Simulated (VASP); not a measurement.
# Ga2PdS2: single point with PBE

Ga2PdS2:

```
CELL_PARAMETERS angstrom
4.39353 0.00000 0.00000
0.00000 4.39353 0.00000
0.00000 0.00000 5.49456
ATOMIC_POSITIONS crystal
Ga 0.50000 0.00000 0.21206
Ga 0.00000 0.50000 0.21206
Pd 0.50000 0.50000 0.42886
S 0.00000 0.00000 0.97402
S 0.00000 0.00000 0.52261
```

The cell was generated, and may not be a known phase.

| Quantity | Value |
| --- | --- |
| Program | VASP 6.6.1 |
| Task | single point |
| Functional | PBE |
| Potentials or basis | VASP PAW PBE potentials, release 64 (Ga_d, Pd, S) |
| Cutoff | 500 eV |
| k mesh | 3 × 3 × 2 |
| Occupations | gaussian, width 0.15 eV |
| Spin | no spin polarisation |
| Dipole correction | no |
| Further INCAR settings | ALGO = Normal; EDIFF = 1e-06; NBANDS = 32 |

```yaml
Pressure: 0.0 GPa
Largest_force: 0.049 eV/Å
Band_gap_on_the_k_mesh: zero (bands 24 and 25 overlap by 0.94 eV)
```

Forces on the atoms (eV/Å):
```
Ga   0.000  0.000 -0.024
Ga   0.000  0.000 -0.024
Pd   0.000  0.000  0.049
S    0.000  0.000  0.013
S    0.000  0.000 -0.016
```

Stress tensor (GPa, compression positive):
```
 0.09  0.00  0.00
 0.00  0.09  0.00
 0.00  0.00 -0.16
```

Levels at points of the mesh, in eV from the Fermi level:
| k point | band 20 | band 21 | band 22 | band 23 | band 24 | band 25 | band 26 | band 27 | band 28 | band 29 |
| --- | --- | --- | --- | --- | --- | --- | --- | --- | --- | --- |
| (0.00, 0.00, 0.00) | -2.90 | -2.83 | -2.03 | -2.03 | -0.84 | 1.06 | 1.94 | 2.62 | 2.62 | 3.09 |
| (0.00, 0.00, 0.50) | -2.83 | -2.80 | -2.80 | -2.52 | -1.24 | -0.93 | -0.11 | 3.43 | 3.51 | 3.51 |

Wall time 22 s on 1 thread of Intel Xeon 8481C, on a shared host, peak memory 0.2 GiB.

Caveat: the k points lie up to 0.57 Å⁻¹ apart, too coarse for converged energies and pressures of a metal.
